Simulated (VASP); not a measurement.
Input of a VASP 6.6.1 run:

The input INCAR:

```
SYSTEM = Te
ALGO = Normal
EDIFF = 1E-6
ENCUT = 520
GGA = PE
ISIF = 2
ISMEAR = -1
LASPH = .True.
LCHARG = .True.
LELF = .True.
LREAL = .False.
LVHAR = .True.
LWAVE = .False.
NBANDS = 13
NELM = 80
PREC = Accurate
SIGMA = 0.05
```

The input KPOINTS:

```
k-points
0
Gamma
  12 12 12
  0 0 0
```

Contents of POSCAR:

```
Te
1.0
    2.1434547747     -1.2375241912      3.5017573708
    0.0000000000      2.4750483823      3.5017573708
   -2.1434547747     -1.2375241912      3.5017573708
Te
2
Direct
    0.2500000000      0.2500000000      0.2500000000
   -0.2500000000     -0.2500000000     -0.2500000000
```

Potentials or basis: VASP PAW PBE potentials, release 64 (Te).

Command:

```console
$ cat potpaw_PBE.64/Te/POTCAR > POTCAR
$ mpirun -np 1 vasp_std > vasp.out
```

**Question.** What does it give for the pressure?

**Answer.** 12.0 GPa.

**Question.** Estimate the band gap on the k mesh.

**Answer.** Zero (bands 6 and 7 overlap by 3.93 eV).

Caveat: the cell stands under pressure; spin-orbit coupling is left out, which moves the levels of the heavy elements.

Run time: the PBE single point behind this (2 atoms in its input) took 29 s of wall time on one MPI rank of Intel Xeon 6975P-C (Granite Rapids). The host was shared, so the time is rough.
